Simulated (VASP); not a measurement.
Write the native input for VASP 6.6.1 that does the following.

```
Task                   : single point
Functional             : PBE
Dispersion             : D3(BJ)
Potentials or basis    : VASP PAW PBE potentials, release 64 (C, H)
Cutoff                 : 520 eV
k mesh                 : 6 × 6 × 1
Occupations            : gaussian, width 0.1 eV
Spin                   : no spin polarisation
Dipole correction      : yes
Further INCAR settings : ALGO = Normal; EDIFF = 1e-07; NBANDS = 28
```

The structure of HC4 lies in POSCAR:

```
HC4
1.0
    4.9314011428      0.0000000001      0.0000000000
   -2.4657005715      4.2707186659      0.0000000000
    0.0000000000      0.0000000000     18.0000000000
C H
8 2
Direct
    0.1666666667      0.3333333333      0.2222222222
    0.1666666667      0.8333333333      0.2222222222
    0.6666666667      0.3333333333      0.2222222222
    0.6666666667      0.8333333333      0.2222222222
    0.3333333333      0.1666666667      0.2222222222
    0.3333333333      0.6666666667      0.2222222222
    0.8333333333      0.1666666667      0.2222222222
    0.8333333333      0.6666666667      0.2222222222
    0.1568211181      0.1568221095      0.3361111111
    0.3431788819      0.3431778905      0.3361111111
```

These files were run (other wordings do the same):

INCAR

```
ALGO     = Normal         # electronic algorithm
DIPOL    = 0.5 0.5 0.245
EDIFF    = 1E-7           # SCF threshold, eV
ENCUT    = 520            # plane-wave cutoff, eV
GGA      = PE             # functional
IDIPOL   = 3            
ISIF     = 2              # what is computed and relaxed
ISMEAR   = 0              # smearing method
IVDW     = 12             # dispersion correction
LASPH    = True           # aspherical terms in the spheres
LCHARG   = False          # write CHGCAR
LDIPOL   = True         
LREAL    = False          # projectors in reciprocal space
LWAVE    = False          # write WAVECAR
NBANDS   = 28             # bands
NELM     = 60             # most SCF steps
PREC     = Accurate       # precision mode
SIGMA    = 0.1            # smearing width, eV
```

KPOINTS

```
k-points
0
Gamma
  6 6 1
```

Potentials or basis: VASP PAW PBE potentials, release 64 (C, H).

Launch:

```sh
$ cat potpaw_PBE.64/C/POTCAR potpaw_PBE.64/H/POTCAR > POTCAR
$ mpirun -np 1 vasp_std > vasp.out
```

It gave:

```yaml
Largest_force: 3.580 eV/Å
Band_gap_on_the_k_mesh: 0.09 eV
Dispersion_energy_per_atom: -0.088 eV
```

Wall time 6.4 min on 1 thread of Intel(R) Xeon(R) Platinum 8259CL CPU @ 2.50GHz (Skylake/Cascade Lake), with other jobs on the host, peak memory 0.56 GiB.
